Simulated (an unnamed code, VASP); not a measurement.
# CdTe6 in VASP and in the unnamed code

```
CELL_PARAMETERS angstrom
-4.27142 4.27142 4.30842
4.27142 -4.27142 4.30842
4.27142 4.27142 -4.30842
ATOMIC_POSITIONS crystal
Cd 0.00000 0.00000 0.00000
Te 0.00000 0.65726 0.65726
Te 0.00000 0.34274 0.34274
Te 0.65613 0.65613 0.00000
Te 0.34387 0.34387 0.00000
Te 0.65726 0.00000 0.65726
Te 0.34274 0.00000 0.34274
```

Change from the starting cell: species swapped into the TcF6 type (I4/mmm, No. 139).

Alike in both runs: functional PBE; k mesh 3 × 3 × 3; occupations gaussian, width 0.2 eV; no spin polarisation.

The unnamed code relaxed the structure, and its values are those at the end. VASP's run is a single point on that final structure, the one shown.

```csv
,VASP,unnamed code
version,VASP 6.6.1,unnamed code
potentials or method,"VASP PAW PBE potentials, release 64 (Cd, Te)","scalar-relativistic, plane waves, PAW"
plane-wave cutoff (eV),500,420
valence electrons in the cell,48,116
```

```csv
,VASP,unnamed code,unnamed code less VASP
gap on the k mesh at the Fermi level (eV),none,none,-
pressure (GPa),0.0,0.0,-0.03
rms of the force components (eV/Å),0.009,0.011,+0.0020
```

A gap of «none» marks a metal or a gap that the smearing closes. VASP's potentials hold 48 valence electrons a cell and the unnamed code's 116, so a difference there can come from the potentials and not from the codes.

Spin-orbit coupling is off throughout.

How long it took:

|  | VASP | unnamed code |
| --- | --- | --- |
| wall time | not given | 60 s |
| run on | 1 core | 1 thread |
| processor | Intel Xeon (Emerald Rapids) | Intel Xeon Platinum 8375C (Ice Lake) |
| launch command | `mpirun -np 1 vasp_std > vasp.out` | `dft run input.yaml --threads 1 --pin off --max-ram 2560MiB --backend cpu --events-out ev --progress --plain --runs-dir out` |

Each time is that of a single run on a host shared with other jobs, which can slow it. The unnamed code's time covers its whole relaxation, of 7 steps. The unnamed code was a development build.
